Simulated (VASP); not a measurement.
# Cs (P6_3/mmc) in VASP: further runs, part 2 of 2

VASP 6.6.1. Earlier steps stand in the parts before.

**3. Single point, PBE (102.82 Å³/atom)**

This run uses another cell than the first one, of 102.82 Å³/atom.

Contents of INCAR:

```
SYSTEM = Cs
PREC = Accurate ; ENCUT = 520
EDIFF = 1E-6 ; ISMEAR = -1
SIGMA = 0.1 ; LREAL = .False.
LASPH = .True. ; NELM = 100
ALGO = Normal ; ISIF = 2
LWAVE = .False. ; LCHARG = .True.
GGA = PE ; LELF = .True.
LVHAR = .True. ; NBANDS = 16
```

Contents of KPOINTS:

```
regular mesh
0
Gamma
  8 8 4
  0 0 0
```

Contents of POSCAR:

```
Cs
1.0
    5.2522472899      0.0000000000      0.0000000000
   -2.6261236449      4.5485795800      0.0000000000
    0.0000000000      0.0000000000      8.6073026658
Cs
2
Direct
    0.3333333333      0.6666666667      0.2500000000
    0.6666666667      0.3333333333      0.7500000000
```

Potentials or basis: VASP PAW PBE potentials, release 64 (Cs_sv).

Started as:

```bash
> cat potpaw_PBE.64/Cs_sv/POTCAR > POTCAR
> mpirun -np 1 vasp_std > vasp.out
```

OUTCAR:

```text
SYSTEM = Cs
   PREC = Accurate
   ENCUT = 520
   EDIFF = 1E-6
   ISMEAR = -1
   LREAL = .False.
   LASPH = .True.
   NELM = 100
   ISIF = 2
   GGA = PE

 ion  position               nearest neighbor table
   1  0.333  0.667  0.250-
   2  0.667  0.333  0.750-

  LATTYP: Found a hexagonal cell.
 ALAT       =     5.2522472899
 C/A-ratio  =     1.6387847317

  Lattice vectors:

 A1 = (   5.2522472899,   0.0000000000,   0.0000000000)
 A2 = (  -2.6261236449,   4.5485795800,   0.0000000000)
 A3 = (   0.0000000000,   0.0000000000,   8.6073026658)

Analysis of symmetry for initial positions (statically):
=====================================================================
 Subroutine PRICEL returns:
 Original cell was already a primitive cell.

 Routine SETGRP: Setting up the symmetry group for a
 hexagonal supercell.

 Subroutine GETGRP returns: Found 24 space group operations
 (whereof 12 operations were pure point group operations)
 out of a pool of 24 trial point group operations.

The static configuration has the point symmetry D_3d.
 The point group associated with its full space group is D_6h.
[... 159 lines left out ...]

  energy without entropy =       -1.63221574  energy(sigma->0) =       -1.67424146

 E-fermi :   0.7407     XC(G=0):  -5.6954

 val. band max:        0.7357093810   @ k =   0.5000  -0.0000   0.0000
 cond. band min:       0.7566596770   @ k =   0.5000  -0.0000   0.2500
 fundamental gap:      0.0209502959
 Fermi energy:         0.7406900988

 k-point     1 :       0.0000    0.0000    0.0000
  band No.  band energies     occupation
      1     -23.0442      2.00000
      2     -23.0339      2.00000
      3      -9.9653      2.00000
      4      -9.7942      2.00000
      5      -9.7942      2.00000
      6      -9.7682      2.00000
[... 433 lines left out ...]
      3      -9.9392      2.00000
      4      -9.9392      2.00000
      5      -9.8211      2.00000
      6      -9.8211      2.00000
[... 8 lines left out ...]
     15       3.6985      0.00000
     16       3.6985      0.00000

 [... further k-points ...]

------------------------ aborting loop because EDIFF is reached ----------------------------------------

  FORCE on cell =-STRESS in cart. coord.  units (eV):
  Direction    XX          YY          ZZ          XY          YZ          ZX
  --------------------------------------------------------------------------------------
  -------------------------------------------------------------------------------------
  Total        0.4144372      0.4144372      0.3761759      0.0000000      0.0000000     -0.0000000
  in kB        3.2290982      3.2290982      2.9309848      0.0000000      0.0000000     -0.0000000
  external PRESSURE =       3.1297270 kB  Pullay stress =       0.0000000 kB

 VOLUME and BASIS-vectors are now :
 -----------------------------------------------------------------------------
  energy-cutoff  :      520.00
  volume of cell :      205.63
      direct lattice vectors                 reciprocal lattice vectors
     5.252247290  0.000000000  0.000000000     0.190394691  0.109924426  0.000000000
    -2.626123645  4.548579580  0.000000000     0.000000000  0.219848852  0.000000000
     0.000000000  0.000000000  8.607302666     0.000000000  0.000000000  0.116180415

 POSITION                                       TOTAL-FORCE (eV/Angst)
 -----------------------------------------------------------------------------------
     -0.00000      3.03239      2.15183        -0.000000     -0.000000      0.000000
      2.62612      1.51619      6.45548         0.000000      0.000000      0.000000
 -----------------------------------------------------------------------------------
    total drift:                               -0.000000      0.000000     -0.000000

  FREE ENERGIE OF THE ION-ELECTRON SYSTEM (eV)
  ---------------------------------------------------
  free  energy   TOTEN  =        -1.7162671817 eV

  energy  without entropy=       -1.6322157351  energy(sigma->0) =       -1.67424146
```

OSZICAR:

```text
N       E                     dE             d eps       ncg     rms          rms(c)
DAV:   1     0.134486138343E+03    0.13449E+03   -0.60979E+03   960   0.823E+02
DAV:   2     0.145408678155E+02   -0.11995E+03   -0.11489E+03  1504   0.155E+02
DAV:   3    -0.141526882590E+01   -0.15956E+02   -0.15913E+02  1208   0.604E+01
DAV:   4    -0.171346163999E+01   -0.29819E+00   -0.29816E+00  1288   0.974E+00
DAV:   5    -0.171565174086E+01   -0.21901E-02   -0.21901E-02  1320   0.833E-01    0.191E-01
DAV:   6    -0.171516327496E+01    0.48847E-03   -0.34436E-03  1240   0.273E-01    0.122E-01
DAV:   7    -0.171595452885E+01   -0.79125E-03   -0.49831E-03  1152   0.334E-01    0.562E-02
DAV:   8    -0.171626377031E+01   -0.30924E-03   -0.35914E-04  1264   0.980E-02    0.918E-03
DAV:   9    -0.171626802738E+01   -0.42571E-05   -0.12434E-05  1328   0.167E-02    0.433E-03
DAV:  10    -0.171626718174E+01    0.84564E-06   -0.17609E-06  1056   0.476E-03
   1 F= -.17162672E+01 E0= -.16742415E+01  d E =-.840514E-01
```

stdout:

```text
POSCAR found type information on POSCAR Cs
 POSCAR found :  1 types and       2 ions
 scaLAPACK will be used
 LDA part: xc-table for (Slater+PW92), standard interpolation
 POSCAR, INCAR and KPOINTS ok, starting setup
 FFT: planning ... GRIDC
 FFT: planning ... GRID_SOFT
 FFT: planning ... GRID
 WAVECAR not read
 entering main loop
```

It took 34 s on 1 thread of AMD EPYC 9R45 (Zen 5), shared host; peak memory 0.29 GiB.

Results:

```
Free energy            : -1.7163 eV
Pressure               : 0.3 GPa
Band gap on the k mesh : zero (bands 9 and 10 overlap by 1.68 eV)
```

Caveat: spin-orbit coupling is left out, which moves the levels of the heavy elements.

**4. Single point, PBE (107.49 Å³/atom)**

This run uses another cell than the first one, of 107.49 Å³/atom.

Contents of INCAR:

```
PREC = Accurate
ENCUT = 520
EDIFF = 1E-6
ISMEAR = -1
SIGMA = 0.1
LREAL = False
LASPH = True
NELM = 100
ALGO = Normal
ISIF = 2
LWAVE = False
LCHARG = True
GGA = PE
LELF = True
LVHAR = True
NBANDS = 16
```

Contents of KPOINTS:

```
Automatic mesh
0
Gamma
  8 8 4
```

Contents of POSCAR:

```
Cs
1.0
    5.3306505995      0.0000000000      0.0000000000
   -2.6653252997      4.6164788378      0.0000000000
    0.0000000000      0.0000000000      8.7357888125
Cs
2
Direct
    0.3333333333      0.6666666667      0.2500000000
    0.6666666667      0.3333333333      0.7500000000
```

Potentials or basis: VASP PAW PBE potentials, release 64 (Cs_sv).

Started as:

```bash
> cat potpaw_PBE.64/Cs_sv/POTCAR > POTCAR
> mpirun -np 1 vasp_std > vasp.out
```

OUTCAR:

```text
PREC = Accurate
   ENCUT = 520
   EDIFF = 1E-6
   ISMEAR = -1
   LREAL = False
   LASPH = True
   NELM = 100
   ISIF = 2
   GGA = PE

 ion  position               nearest neighbor table
   1  0.333  0.667  0.250-
   2  0.667  0.333  0.750-

  LATTYP: Found a hexagonal cell.
 ALAT       =     5.3306505995
 C/A-ratio  =     1.6387847317

  Lattice vectors:

 A1 = (   5.3306505995,   0.0000000000,   0.0000000000)
 A2 = (  -2.6653252997,   4.6164788378,   0.0000000000)
 A3 = (   0.0000000000,   0.0000000000,   8.7357888125)

Analysis of symmetry for initial positions (statically):
=====================================================================
 Subroutine PRICEL returns:
 Original cell was already a primitive cell.

 Routine SETGRP: Setting up the symmetry group for a
 hexagonal supercell.

 Subroutine GETGRP returns: Found 24 space group operations
 (whereof 12 operations were pure point group operations)
 out of a pool of 24 trial point group operations.

The static configuration has the point symmetry D_3d.
 The point group associated with its full space group is D_6h.

Analysis of symmetry for dynamics (positions and initial velocities):
=====================================================================
 Subroutine PRICEL returns:
 Original cell was already a primitive cell.

 Routine SETGRP: Setting up the symmetry group for a
 hexagonal supercell.

 Subroutine GETGRP returns: Found 24 space group operations
 (whereof 12 operations were pure point group operations)
 out of a pool of 24 trial point group operations.

The dynamic configuration has the point symmetry D_3d.
 The point group associated with its full space group is D_6h.

 Subroutine INISYM returns: Found 24 space group operations
 (whereof 12 operations are pure point group operations),
 and found     1 'primitive' translations

----------------------------------------------------------------------------------------

                                     Primitive cell

  volume of cell :     214.9776

  direct lattice vectors                    reciprocal lattice vectors
     5.330650600  0.000000000  0.000000000     0.187594362  0.108307656  0.000000000
    -2.665325300  4.616478838  0.000000000     0.000000000  0.216615311  0.000000000
     0.000000000  0.000000000  8.735788812     0.000000000  0.000000000  0.114471632

  length of vectors
     5.330650600  5.330650599  8.735788812     0.216615311  0.216615311  0.114471632

  position of ions in fractional coordinates (direct lattice)
     0.333333333  0.666666667  0.250000000
     0.666666667  0.333333333  0.750000000

  ion indices of the primitive-cell ions
   primitive index   ion index
                 1           1
                 2           2

----------------------------------------------------------------------------------------

 KPOINTS: Automatic mesh

Automatic generation of k-mesh.
 Grid dimensions read from file:
 generate k-points for:    8    8    4

 Generating k-lattice:

  Cartesian coordinates                     Fractional coordinates (reciprocal lattice)
     0.023449295  0.013538457  0.000000000     0.125000000  0.000000000  0.000000000
     0.000000000  0.027076914  0.000000000     0.000000000  0.125000000  0.000000000
     0.000000000  0.000000000  0.028617908     0.000000000  0.000000000  0.250000000

  Length of vectors
     0.027076914  0.027076914  0.028617908

  Shift w.r.t. Gamma in fractional coordinates (k-lattice)
     0.000000000  0.000000000  0.000000000

 Subroutine IBZKPT returns following result:
 ===========================================

 Found     30 irreducible k-points:

 Following reciprocal coordinates:
            Coordinates               Weight
  0.000000  0.000000  0.000000      1.000000
  0.125000  0.000000  0.000000      6.000000
  0.250000  0.000000  0.000000      6.000000
  0.375000  0.000000  0.000000      6.000000
  0.500000  0.000000  0.000000      3.000000
  0.125000  0.125000  0.000000      6.000000
[... 16 lines left out ...]
  0.250000  0.000000  0.500000      6.000000
  0.375000  0.000000  0.500000      6.000000
 [... further k-points ...]
   k-points           NKPTS =     30   k-points in BZ     NKDIM =     30   number of bands    NBANDS=     16
   number of dos      NEDOS =    301   number of ions     NIONS =      2
   total plane-waves  NPLWV = 112000
   dimension x,y,z NGX =    40 NGY =   40 NGZ =   70
   dimension x,y,z NGXF=    80 NGYF=   80 NGZF=  140
   ions per type =               2
   NGX,Y,Z   is equivalent  to a cutoff of  12.47, 12.47, 13.32 a.u.
   NGXF,Y,Z  is equivalent  to a cutoff of  24.95, 24.95, 26.64 a.u.
 SYSTEM =  unknown system
   PREC   = accura    normal or accurate (medium, high low for compatibility)
   ISTART =      0    job   : 0-new  1-cont  2-samecut
   ICHARG =      2    charge: 1-file 2-atom 10-const
   ISPIN  =      1    spin polarized calculation?
   LNONCOLLINEAR =      F non collinear calculations
   LSORBIT =      F    spin-orbit coupling
   LASPH  =      T    aspherical Exc in radial PAW
   ENCUT  =  520.0 eV  38.22 Ry    6.18 a.u.   9.91  9.91 16.24*2*pi/ulx,y,z
   NELM   =    100;   NELMIN=  2; NELMDL= -5     # of ELM steps
   EDIFF  = 0.1E-05   stopping-criterion for ELM
   LREAL  =      F    real-space projection
   EDIFFG = 0.1E-04   stopping-criterion for IOM
   NSW    =      0    number of steps for IOM
   IBRION =     -1    ionic relax: 0-MD 1-quasi-New 2-CG
   NFREE  =      0    steps in history (QN), initial steepest desc. (CG)
   ISIF   =      2    stress and relaxation
   ISYM   =      2    0-nonsym 1-usesym 2-fastsym
   POTIM  = 0.5000    time-step for ionic-motion
   TEBEG  =    0.0;   TEEND  =   0.0 temperature during run
   PSTRESS=    0.0 pullay stress
   NELECT =      18.0000    total number of electrons
   NUPDOWN=      -1.0000    fix difference up-down
   EMIN   =  10.00;   EMAX   =-10.00  energy-range for DOS
   EFERMI =   0.00;   METHOD = LEGACY
   ISMEAR =    -1;   SIGMA  =   0.10  broadening in eV -4-tet -1-fermi 0-gaus
   EFERMI_NEDOS =   21; number of points for ismear=-14 and -15
   IALGO  =     38    algorithm
   IMIX   =      4    mixing-type and parameters
     AMIX     =   0.40;   BMIX     =  1.00
     AMIX_MAG =   1.60;   BMIX_MAG =  1.00
  volume/ion in A,a.u.               =     107.49       725.37
  Fermi-wavevector in a.u.,A,eV,Ry     =   0.716200  1.353423  6.979015  0.512943
  Thomas-Fermi vector in A             =   1.804559
   LORBIT       =      0    0 simple, 1 ext, 2 COOP (PROOUT), +10 PAW based schemes
   GGA     = PE    functional components
   LHFCALC =     F    Hartree Fock is set to
   AEXX    =    0.0000 exact exchange contribution
   IVDW    =     0    specifies the selected vdW correction
   LEPSILON=     F    determine dielectric tensor
   LRPA    =     F    only Hartree local field effects (RPA)
 non-spin polarized calculation
  energy-cutoff  :      520.00
  volume of cell :      214.98
 maximum number of plane-waves:      5820
 NGX is ok and might be reduce to    40

 number of electron      17.9999997 magnetization

 Free energy of the ion-electron system (eV)
  ---------------------------------------------------
  ext. energy  EPLUGINS =         0.00000000
  ---------------------------------------------------
  free energy    TOTEN  =        -1.73147156 eV

  energy without entropy =       -1.64842325  energy(sigma->0) =       -1.68994741

 E-fermi :   0.6179     XC(G=0):  -5.5781

 val. band max:        0.6148969258   @ k =   0.5000   0.0000   0.0000
 cond. band min:       0.6483220010   @ k =   0.2500   0.0000   0.2500
 fundamental gap:      0.0334250752
 Fermi energy:         0.6178768170

 k-point     1 :       0.0000    0.0000    0.0000
  band No.  band energies     occupation
      1     -23.1864      2.00000
      2     -23.1781      2.00000
      3     -10.0895      2.00000
      4      -9.9424      2.00000
      5      -9.9424      2.00000
      6      -9.9198      2.00000
[... 8 lines left out ...]
     15       3.3879      0.00000
     16       3.3879      0.00000
[... 419 lines left out ...]
 k-point    24 :       0.3750    0.0000    0.5000
  band No.  band energies     occupation
      1     -23.1774      2.00000
      2     -23.1774      2.00000
      3     -10.0672      2.00000
      4     -10.0672      2.00000
      5      -9.9656      2.00000
      6      -9.9656      2.00000
[... 8 lines left out ...]
     15       3.5274      0.00000
     16       3.5274      0.00000

 [... further k-points ...]

------------------------ aborting loop because EDIFF is reached ----------------------------------------

  FORCE on cell =-STRESS in cart. coord.  units (eV):
  Direction    XX          YY          ZZ          XY          YZ          ZX
  --------------------------------------------------------------------------------------
  -------------------------------------------------------------------------------------
  Total        0.2696986      0.2696986      0.2328336      0.0000000      0.0000000      0.0000000
  in kB        2.0100001      2.0100001      1.7352540      0.0000000      0.0000000      0.0000000
  external PRESSURE =       1.9184181 kB  Pullay stress =       0.0000000 kB

 VOLUME and BASIS-vectors are now :
 -----------------------------------------------------------------------------
  energy-cutoff  :      520.00
  volume of cell :      214.98
      direct lattice vectors                 reciprocal lattice vectors
     5.330650600  0.000000000  0.000000000     0.187594362  0.108307656  0.000000000
    -2.665325300  4.616478838  0.000000000     0.000000000  0.216615311  0.000000000
     0.000000000  0.000000000  8.735788812     0.000000000  0.000000000  0.114471632

 POSITION                                       TOTAL-FORCE (eV/Angst)
 -----------------------------------------------------------------------------------
     -0.00000      3.07765      2.18395         0.000000     -0.000000      0.000000
      2.66533      1.53883      6.55184        -0.000000      0.000000      0.000000
 -----------------------------------------------------------------------------------
    total drift:                               -0.000000      0.000000     -0.000000

  FREE ENERGIE OF THE ION-ELECTRON SYSTEM (eV)
  ---------------------------------------------------
  free  energy   TOTEN  =        -1.7314715623 eV

  energy  without entropy=       -1.6484232520  energy(sigma->0) =       -1.68994741
```

Run time: 39 s. Hardware: 1 thread of AMD EPYC 9R45 (Zen 5), shared host; peak memory 0.31 GiB.

Results:

```
Free energy            : -1.7315 eV
Pressure               : 0.2 GPa
Band gap on the k mesh : zero (bands 9 and 10 overlap by 1.67 eV)
```

Caveat: spin-orbit coupling is left out, which moves the levels of the heavy elements.

**5. Overview**

| cell | k mesh | gap on the mesh (eV) | pressure (GPa) |
| --- | --- | --- | --- |
| a = 5.481, b = 5.481, c = 8.982 Å, angles 90.0, 90.0, 120.0°, 2 atoms | 7 × 7 × 4 | none | 0.0 |
| a = 5.252, b = 5.252, c = 8.607 Å, angles 90.0, 90.0, 120.0°, 2 atoms | 8 × 8 × 4 | none | 0.3 |
| a = 5.331, b = 5.331, c = 8.736 Å, angles 90.0, 90.0, 120.0°, 2 atoms | 8 × 8 × 4 | none | 0.2 |

Alike in all rows: task single point; level PBE; potentials or basis VASP PAW PBE potentials, release 64 (Cs_sv); no spin polarisation; cutoff (eV) 520; smearing fermi-dirac 0.1 eV.

Caveats: spin-orbit coupling is left out, which moves the levels of the heavy elements.

Total energies depend on the potentials used, so only differences within one code and one set of settings carry meaning.

The gap in the log of VASP goes by the Fermi energy; the results here count the filled bands.